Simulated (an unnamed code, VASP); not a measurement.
# GaSb in VASP and in the unnamed code

```
Ga Sb
1.0
     0.00000    3.30355    3.13162
     3.13162    0.00000    3.13162
     3.13162    3.30355    0.00000
Ga Sb
1 1
Direct
  0.00000 0.00000 0.00000
  0.75000 0.75000 0.75000
```

Alike in both runs: task single point; functional PBE; k mesh 14 × 14 × 14; occupations gaussian, width 0.15 eV; no spin polarisation.

```csv
,VASP,unnamed code
version,VASP 6.6.1,unnamed code
potentials or method,"VASP PAW PBE potentials, release 64 (Ga_d, Sb)","scalar-relativistic, plane waves, PAW"
plane-wave cutoff (eV),520,420
valence electrons in the cell,18,28
```

VASP gave:

| Item | Value |
| --- | --- |
| gap on the k mesh at the Fermi level (eV) | none |
| pressure (GPa) | -2.8 |
| traceless stress, the component that is largest in VASP (GPa) | -1.50 |

What did the unnamed code give for the same quantities?

gap on the k mesh at the Fermi level (eV): none; pressure (GPa): -2.9; traceless stress, the component that is largest in VASP (GPa): -1.50.

A gap of «none» marks a metal or a gap that the smearing closes. VASP's potentials hold 18 valence electrons a cell and the unnamed code's 28, so a difference there can come from the potentials and not from the codes.

Neither program's run includes spin-orbit coupling.

How long it took:

|  | VASP | unnamed code |
| --- | --- | --- |
| wall time | not given | 13 s |
| run on | 1 core | 1 thread |
| processor | AMD EPYC 9R45 (Zen 5) | Intel Xeon 6975P-C (Granite Rapids) |
| launch command | `mpirun -np 1 vasp_std > vasp.out` | `dft run input.yaml --threads 1 --pin off --max-ram 2048MiB --backend cpu --events-out ev --progress --plain --runs-dir out` |

Each time is that of a single run on a host shared with other jobs, which can slow it. A run may also have computed things that aren't shown. The unnamed code was a development build.
